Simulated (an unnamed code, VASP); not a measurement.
# Rb: VASP beside the unnamed code

```xyz
1
Lattice="3.2232 0.0000 0.0000 0.0000 3.2232 0.0000 0.0000 0.0000 3.2232" Properties=species:S:1:pos:R:3 pbc="T T T"
Rb    0.0000    0.0000    0.0000
```

Change from the starting cell: volume scaled by 0.4, crystal datasets.

Alike in both runs: task single point; functional LDA; k mesh 10 × 10 × 10; occupations fermi-dirac, width 0.05 eV; no spin polarisation.

|  | VASP | unnamed code |
| --- | --- | --- |
| version | VASP 6.6.1 | unnamed code |
| potentials or method | VASP PAW LDA potentials, release 64 (Rb_sv), cutoff 520 eV | all-electron PAW with datasets made for the crystal, scalar-relativistic |

```csv
,VASP,unnamed code,unnamed code less VASP
pressure (GPa),9.0,8.9,-0.10
```

LDA's correlation is that of Perdew and Zunger in VASP and of Perdew and Wang (1992) in the unnamed code. The unnamed code ran all-electron here, and VASP with PAW potentials.

Run times:

|  | VASP | unnamed code |
| --- | --- | --- |
| wall time | not given | 3 s |
| run on | 1 core | 1 thread |
| processor | Intel Xeon 6975P-C (Granite Rapids) | Arm Neoverse V1 |
| launch command | `mpirun -np 1 vasp_std > vasp.out` | `dft run input.yaml --threads 1 --pin off --max-ram 2048MiB --backend cpu --events-out ev --progress --plain --runs-dir out` |

Each time is that of a single run on a shared host, so it is rough. A run may also have computed things that aren't shown. The unnamed code was a development build. These times show the scale of the cost.
